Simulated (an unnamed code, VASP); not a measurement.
## Cs in VASP and in the unnamed code

```
Cs
1.0
    10.13519    0.00000    0.00000
     0.00000   10.13519    0.00000
     0.00000    0.00000   10.13519
Cs
8
Direct
  0.00000 0.00000 0.00000
  0.50000 0.50000 0.50000
  0.25000 0.00000 0.50000
  0.75000 0.00000 0.50000
  0.50000 0.25000 0.00000
  0.50000 0.75000 0.00000
  0.00000 0.50000 0.25000
  0.00000 0.50000 0.75000
```

Alike in both runs: functional revPBE; k mesh 3 × 3 × 3; occupations fermi-dirac, width 0.1 eV; no spin polarisation.

The unnamed code relaxed the structure, and its values are those at the end. VASP's run is a single point on that final structure, the one shown.

```csv
,VASP,unnamed code
version,VASP 6.6.1,unnamed code
potentials or method,"VASP PAW PBE potentials, release 64 (Cs_sv)","plane waves (420 eV) with PAW, scalar-relativistic"
plane-wave cutoff (eV),520,420
valence electrons in the cell,72,72
```

|  | VASP | unnamed code | unnamed code less VASP |
| --- | --- | --- | --- |
| pressure (GPa) | 0.0 | 0.0 | +0.01 |

VASP's potentials were made for PBE, not for revPBE.

Spin-orbit coupling is off throughout.

Run times:

- unnamed code: 24 s of wall time on 4 threads of an Arm Neoverse V1, started by `dft run input.yaml --threads 4 --pin off --max-ram 8192MiB --backend cpu --events-out ev --progress --plain --runs-dir out`.

Each run was timed once on a host shared with other jobs, which can slow it. The unnamed code's time covers its whole relaxation, of 5 steps. The unnamed code was a development build.
